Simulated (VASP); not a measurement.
MoSe2: relaxation of shape and atoms at fixed volume with r2SCAN+D3(BJ)

Crystal: MoSe2.

```
Mo Se
1.0
     3.20441    0.00000    0.00000
    -1.60220    2.77510    0.00000
     0.00000    0.00000   12.15330
Mo Se
2 4
Cartesian
  0.0000 1.8501 3.0383
  1.6022 0.9250 9.1150
  0.0000 1.8501 7.4728
  1.6022 0.9250 1.3961
  0.0000 1.8501 10.7572
  1.6022 0.9250 4.6805
```

| Quantity | Value |
| --- | --- |
| Program | VASP 6.6.1 |
| Task | relaxation of shape and atoms at fixed volume |
| Functional | r2SCAN |
| Dispersion | D3(BJ) |
| Potentials or basis | VASP PAW PBE potentials, release 64 (Mo_sv, Se) |
| Cutoff | 550 eV |
| k mesh | 9 × 9 × 2 |
| Occupations | gaussian, width 0.02 eV |
| Spin | no spin polarisation |
| Dipole correction | no |
| Further INCAR settings | ALGO = Normal; EDIFF = 1e-07; IBRION = 2; EDIFFG = -0.01; NSW = 50; ISIF = 4 |

- Energy gained by relaxing: 5.7 meV/atom
- Ionic steps: 5
- Pressure after relaxing: 9.8 GPa
- Largest force after relaxing: 0.004 eV/Å
- Band gap on the k mesh: 0.67 eV (least direct gap 1.65 eV)
- Dispersion energy per atom: -0.249 eV

Forces on the atoms (eV/Å):
```
Mo   0.000  0.000  0.000
Mo   0.000  0.000  0.000
Se   0.000  0.000 -0.004
Se   0.000  0.000 -0.004
Se   0.000  0.000  0.004
Se   0.000  0.000  0.004
```

The path:
| step | energy change (eV) | largest force (eV/Å) | pressure (GPa) | volume (Å³) |
| --- | --- | --- | --- | --- |
| 1 | 0.0000 | 0.5936 | 12.55 | 108.07 |
| 2 | -0.0251 | 0.1022 | 9.61 | 108.07 |
| 3 | -0.0275 | 0.0523 | 10.26 | 108.07 |
| 4 | -0.0335 | 0.0208 | 9.92 | 108.07 |
| 5 | -0.0343 | 0.0038 | 9.76 | 108.07 |

Final structure:
```yaml
crystal:
  lattice:
    - [3.21332, 0.00000, 0.00000]
    - [-1.60666, 2.78282, 0.00000]
    - [0.00000, 0.00000, 12.08597]
  atoms:
    - { symbol: Mo, position: [0.33333, 0.66667, 0.25000] }
    - { symbol: Mo, position: [0.66667, 0.33333, 0.75000] }
    - { symbol: Se, position: [0.33333, 0.66667, 0.61232] }
    - { symbol: Se, position: [0.66667, 0.33333, 0.11232] }
    - { symbol: Se, position: [0.33333, 0.66667, 0.88768] }
    - { symbol: Se, position: [0.66667, 0.33333, 0.38768] }
```

Levels at points of the mesh, in eV from the valence-band top:
| k point | band 23 | band 24 | band 25 | band 26 | band 27 | band 28 | band 29 | band 30 |
| --- | --- | --- | --- | --- | --- | --- | --- | --- |
| (0.00, 0.00, 0.00) | -1.78 | -1.64 | -0.49 | 0.00 | 2.47 | 2.47 | 2.54 | 2.63 |
| (0.00, 0.00, 0.50) | -1.84 | -1.84 | -0.13 | -0.13 | 2.48 | 2.48 | 2.48 | 2.48 |

Wall time 31 min on 1 thread of Intel(R) Xeon(R) 6975P-C (Granite Rapids), with other jobs on the host, peak memory 0.34 GiB.

Caveat: the PAW data sets were made with another functional, which shifts forces and pressure a little. A k mesh can miss the band edges.
